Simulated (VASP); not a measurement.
A run of VASP 6.6.1:

INCAR

```
  PREC = Accurate
  ENCUT = 500
  EDIFF = 1E-6
  ISMEAR = 0
  SIGMA = 0.02
  LREAL = False
  LASPH = True
  NELM = 120
  ALGO = Normal
  ISIF = 2
  LWAVE = False
  LCHARG = True
  LELF = True
  LVHAR = True
  NBANDS = 16
  GGA_COMPAT = False
```

KPOINTS

```
Automatic mesh
0
Gamma
  8 8 8
```

File POSCAR:

```
Si
1.0
    0.0000000000      2.6598984800      4.6432435421
    2.4222677723      0.0000000000      4.6432435421
    2.4222677723      2.6598984800      0.0000000000
Si
4
Direct
    0.2202307000      0.2202307000      0.7797693000
    0.7797693000      0.7797693000      0.2202307000
    0.2726057200      0.7273942800      0.2726057200
    0.7273942800      0.2726057200      0.7273942800
```

Potentials or basis: VASP PAW LDA potentials, release 64 (Si).

The run is started by

```bash
$ cat potpaw_LDA.64/Si/POTCAR > POTCAR
$ mpirun -np 1 vasp_std > vasp.out
```

Hardware: 1 thread of Intel Xeon 8481C, with other jobs on the host.

**Question.** How long does it take, and how much memory?

**Answer.** It took 100 s on 1 thread of Intel Xeon 8481C, with other jobs on the host, peak memory 0.2 GiB. Counts: scf iterations 12, k points 95.
